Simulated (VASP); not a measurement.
# InP (F-43m) in VASP: further runs, part 2 of 2

VASP 6.6.1. Earlier steps stand in the parts before.

## Step 3: Relaxation of cell and atoms, r2SCAN+rVV10

This run uses another cell than the first one, of 25.39 Å³/atom.

Contents of POSCAR:

```
InP
1.0
    0.0000000000      2.9391714502      2.9391714502
    2.9391714502      0.0000000000      2.9391714502
    2.9391714502      2.9391714502      0.0000000000
In P
1 1
Direct
    0.0000000000      0.0000000000      0.0000000000
    0.2500000000      0.2500000000      0.2500000000
```

Contents of INCAR.step1:

```
SYSTEM = InP
ALGO = Normal
EDIFF = 1E-5
EDIFFG = -0.005
ENCUT = 550
GGA = PE
GGA_COMPAT = .False.
IBRION = 2
ISIF = 3
ISMEAR = -1
LASPH = .True.
LCHARG = .False.
LREAL = .False.
LWAVE = .True.
NELM = 120
NELMIN = 4
NSW = 100
PREC = Accurate
SIGMA = 0.03
```

Contents of INCAR.step2:

```
SYSTEM = InP
ALGO = Normal
BPARAM = 11.95
CPARAM = 0.0093
EDIFF = 1E-7
EDIFFG = -0.01
ENCUT = 550
GGA_COMPAT = .False.
IBRION = 2
ISIF = 3
ISMEAR = -1
ISTART = 1
IVDW_NL = 2
LASPH = .True.
LCHARG = .False.
LMIXTAU = .True.
LREAL = .False.
LUSE_VDW = .True.
LWAVE = .False.
METAGGA = R2SCAN
NELM = 120
NELMIN = 4
NSW = 100
PREC = Accurate
SIGMA = 0.03
```

Contents of KPOINTS:

```
k-points
0
Gamma
  8 8 8
  0 0 0
```

Potentials or basis: VASP PAW PBE potentials, release 64 (In_d, P).

Launch:

```sh
cat potpaw_PBE.64/In_d/POTCAR potpaw_PBE.64/P/POTCAR > POTCAR
cp INCAR.step1 INCAR
mpirun -np 1 vasp_std > vasp.out
cp INCAR.step2 INCAR
mpirun -np 1 vasp_std > vasp.out
```

OUTCAR:

```text
SYSTEM = InP
   BPARAM = 11.95
   EDIFF = 1E-7
   EDIFFG = -0.01
   ENCUT = 550
   IBRION = 2
   ISIF = 3
   ISMEAR = -1
   ISTART = 1
   IVDW_NL = 2
   LASPH = .True.
   LREAL = .False.
   METAGGA = R2SCAN
   NELM = 120
   NELMIN = 4
   NSW = 100
   PREC = Accurate

 ion  position               nearest neighbor table
   1  0.000  0.000  0.000-   2 2.55   2 2.55   2 2.55   2 2.55
   2  0.250  0.250  0.250-   1 2.55   1 2.55   1 2.55   1 2.55

  LATTYP: Found a face centered cubic cell.
 ALAT       =     5.8783429004

  Lattice vectors:

 A1 = (   0.0000000000,   2.9391714502,   2.9391714502)
 A2 = (   2.9391714502,   0.0000000000,   2.9391714502)
 A3 = (   2.9391714502,   2.9391714502,   0.0000000000)

Analysis of symmetry for initial positions (statically):
=====================================================================
 Subroutine PRICEL returns:
 Original cell was already a primitive cell.

 Routine SETGRP: Setting up the symmetry group for a
 face centered cubic supercell.

 Subroutine GETGRP returns: Found 24 space group operations
 (whereof 24 operations were pure point group operations)
 out of a pool of 48 trial point group operations.

The static configuration has the point symmetry T_d .

Analysis of symmetry for dynamics (positions and initial velocities):
=====================================================================
 Subroutine PRICEL returns:
 Original cell was already a primitive cell.

 Routine SETGRP: Setting up the symmetry group for a
 face centered cubic supercell.

 Subroutine GETGRP returns: Found 24 space group operations
 (whereof 24 operations were pure point group operations)
 out of a pool of 48 trial point group operations.

The dynamic configuration has the point symmetry T_d .

 Subroutine INISYM returns: Found 24 space group operations
 (whereof 24 operations are pure point group operations),
 and found     1 'primitive' translations

----------------------------------------------------------------------------------------

                                     Primitive cell

  volume of cell :      50.7814

  direct lattice vectors                    reciprocal lattice vectors
     0.000000000  2.939171450  2.939171450    -0.170115969  0.170115969  0.170115969
     2.939171450  0.000000000  2.939171450     0.170115969 -0.170115969  0.170115969
     2.939171450  2.939171450  0.000000000     0.170115969  0.170115969 -0.170115969

  length of vectors
     4.156616127  4.156616127  4.156616127     0.294649502  0.294649502  0.294649502

  position of ions in fractional coordinates (direct lattice)
     0.000000000  0.000000000  0.000000000
     0.250000000  0.250000000  0.250000000

  ion indices of the primitive-cell ions
   primitive index   ion index
                 1           1
                 2           2

----------------------------------------------------------------------------------------

 KPOINTS: k-points

Automatic generation of k-mesh.
 Grid dimensions read from file:
 generate k-points for:    8    8    8
[... 53 lines left out ...]
   NGXF,Y,Z  is equivalent  to a cutoff of  25.60, 25.60, 25.60 a.u.
 SYSTEM =  InP
   PREC   = accura    normal or accurate (medium, high low for compatibility)
   ISTART =      1    job   : 0-new  1-cont  2-samecut
   ICHARG =      0    charge: 1-file 2-atom 10-const
   ISPIN  =      1    spin polarized calculation?
   LNONCOLLINEAR =      F non collinear calculations
   LSORBIT =      F    spin-orbit coupling
   LASPH  =      T    aspherical Exc in radial PAW
   ENCUT  =  550.0 eV  40.42 Ry    6.36 a.u.   7.95  7.95  7.95*2*pi/ulx,y,z
   NELM   =    120;   NELMIN=  4; NELMDL=  0     # of ELM steps
   EDIFF  = 0.1E-06   stopping-criterion for ELM
   LREAL  =      F    real-space projection
   EDIFFG = -.1E-01   stopping-criterion for IOM
   NSW    =    100    number of steps for IOM
   IBRION =      2    ionic relax: 0-MD 1-quasi-New 2-CG
   NFREE  =      1    steps in history (QN), initial steepest desc. (CG)
   ISIF   =      3    stress and relaxation
   ISYM   =      2    0-nonsym 1-usesym 2-fastsym
   POTIM  = 0.5000    time-step for ionic-motion
   TEBEG  =    0.0;   TEEND  =   0.0 temperature during run
   PSTRESS=    0.0 pullay stress
   NELECT =      18.0000    total number of electrons
   NUPDOWN=      -1.0000    fix difference up-down
   EMIN   =  10.00;   EMAX   =-10.00  energy-range for DOS
   EFERMI =   0.00;   METHOD = LEGACY
   ISMEAR =    -1;   SIGMA  =   0.03  broadening in eV -4-tet -1-fermi 0-gaus
   EFERMI_NEDOS =   21; number of points for ismear=-14 and -15
   IALGO  =     38    algorithm
   IMIX   =      4    mixing-type and parameters
     AMIX     =   0.40;   BMIX     =  1.00
     AMIX_MAG =   1.60;   BMIX_MAG =  1.00
  volume/ion in A,a.u.               =      25.39       171.34
  Fermi-wavevector in a.u.,A,eV,Ry     =   1.158593  2.189423 18.263601  1.342337
  Thomas-Fermi vector in A             =   2.295193
   LORBIT       =      0    0 simple, 1 ext, 2 COOP (PROOUT), +10 PAW based schemes
   METAGGA = R2SCAN    functional components
   LHFCALC =     F    Hartree Fock is set to
   AEXX    =    0.0000 exact exchange contribution
   IVDW_NL    =     2    kernel type
   BPARAM     =11.9500
   IVDW    =     0    specifies the selected vdW correction
   LEPSILON=     F    determine dielectric tensor
   LRPA    =     F    only Hartree local field effects (RPA)
 conjugate gradient relaxation of ions
 non-spin polarized calculation
  energy-cutoff  :      550.00
  volume of cell :       50.78
 maximum number of plane-waves:      1524
   NGX = 15   NGY = 15   NGZ = 15

--------------------------------------- Ionic step        1  -------------------------------------------

 number of electron      18.0000007 magnetization

 Free energy of the ion-electron system (eV)
  ---------------------------------------------------
  ext. energy  EPLUGINS =         0.00000000
  ---------------------------------------------------
  free energy    TOTEN  =       -31.81136068 eV

  energy without entropy =      -31.81136068  energy(sigma->0) =      -31.81136068

------------------------ aborting loop because EDIFF is reached ----------------------------------------

  FORCE on cell =-STRESS in cart. coord.  units (eV):
  Direction    XX          YY          ZZ          XY          YZ          ZX
  --------------------------------------------------------------------------------------
  -------------------------------------------------------------------------------------
  Total        0.0754624      0.0754624      0.0754624     -0.0000000      0.0000000     -0.0000000
  in kB        2.3808742      2.3808742      2.3808742     -0.0000000      0.0000000     -0.0000000
  external PRESSURE =       2.3808742 kB  Pullay stress =       0.0000000 kB
[... 59 lines left out ...]
--------------------------------------- Ionic step        3  -------------------------------------------

 number of electron      18.0000008 magnetization

 Free energy of the ion-electron system (eV)
  ---------------------------------------------------
  ext. energy  EPLUGINS =         0.00000000
  ---------------------------------------------------
  free energy    TOTEN  =       -31.81148111 eV

  energy without entropy =      -31.81148111  energy(sigma->0) =      -31.81148111

 E-fermi :   5.4165     XC(G=0):  -9.8864

 val. band max:        4.8687183638   @ k =   0.0000   0.0000   0.0000
 cond. band min:       5.9382593319   @ k =   0.0000   0.0000   0.0000
 fundamental gap:      1.0695409680
 Fermi energy:         5.4164604574

 k-point     1 :       0.0000    0.0000    0.0000
  band No.  band energies     occupation
      1      -9.7463      2.00000
      2      -9.7463      2.00000
      3      -9.7463      2.00000
      4      -9.5728      2.00000
      5      -9.5728      2.00000
      6      -7.0562      2.00000
      7       4.8687      2.00000
      8       4.8687      2.00000
      9       4.8687      2.00000
     10       5.9383      0.00000
     11       9.2929      0.00000
     12       9.2929      0.00000
     13       9.2929      0.00000
[... 354 lines left out ...]
  band No.  band energies     occupation
      1      -9.8921      2.00000
      2      -9.6929      2.00000
      3      -9.6737      2.00000
      4      -9.5789      2.00000
      5      -9.5598      2.00000
      6      -4.9594      2.00000
      7      -0.7610      2.00000
      8       2.1315      2.00000
      9       3.2018      2.00000
     10       8.3608      0.00000
     11       9.3207      0.00000
     12      11.1402      0.00000
     13      12.4884      0.00000

 [... further k-points ...]

------------------------ aborting loop because EDIFF is reached ----------------------------------------

  FORCE on cell =-STRESS in cart. coord.  units (eV):
  Direction    XX          YY          ZZ          XY          YZ          ZX
  --------------------------------------------------------------------------------------
  -------------------------------------------------------------------------------------
  Total        0.0024182      0.0024182      0.0024182      0.0000000      0.0000000      0.0000000
  in kB        0.0760498      0.0760498      0.0760498      0.0000000      0.0000000      0.0000000
  external PRESSURE =       0.0760498 kB  Pullay stress =       0.0000000 kB
[... 17 lines left out ...]
  FREE ENERGIE OF THE ION-ELECTRON SYSTEM (eV)
  ---------------------------------------------------
  free  energy   TOTEN  =       -31.8114811076 eV

  energy  without entropy=      -31.8114811075  energy(sigma->0) =      -31.81148111

 reached required accuracy - stopping structural energy minimisation
```

Run time: 11 min. Hardware: 1 thread of Intel Xeon 8259CL, shared host; peak memory 0.34 GiB.

What came out:

- Free energy: -31.8115 eV
- Relaxed volume: 25.47 Å³/atom
- Relaxed cell: a = 4.161 Å, b = 4.161 Å, c = 4.161 Å, α = 60.00°, β = 60.00°, γ = 60.00°
- Space group after relaxing (to 0.1 Å): F-43m (No. 216)
- Energy gained by relaxing: 0.1 meV/atom
- Ionic steps: 3
- Pressure after relaxing: 0.0 GPa
- Band gap on the k mesh: 1.07 eV

The path:
```tsv
step	energy change (eV)	largest force (eV/Å)	pressure (GPa)	volume (Å³)
1	0.0000	0.0000	0.24	50.78
2	-0.0001	0.0000	-0.15	51.06
3	-0.0001	0.0000	0.01	50.95
```

Final structure:
```cif
data_structure
_symmetry_space_group_name_H-M 'P 1'
_symmetry_Int_Tables_number 1
_cell_length_a 4.1611
_cell_length_b 4.1611
_cell_length_c 4.1611
_cell_angle_alpha 60.000
_cell_angle_beta 60.000
_cell_angle_gamma 60.000
_cell_volume 50.95
loop_
_atom_site_label
_atom_site_type_symbol
_atom_site_fract_x
_atom_site_fract_y
_atom_site_fract_z
_atom_site_occupancy
In1 In 0.00000 0.00000 0.00000 1
P1 P 0.25000 0.25000 0.25000 1
```

Caveat: the PAW data sets were made with another functional, which shifts forces and pressure a little; spin-orbit coupling is left out, which moves the levels of the heavy elements.
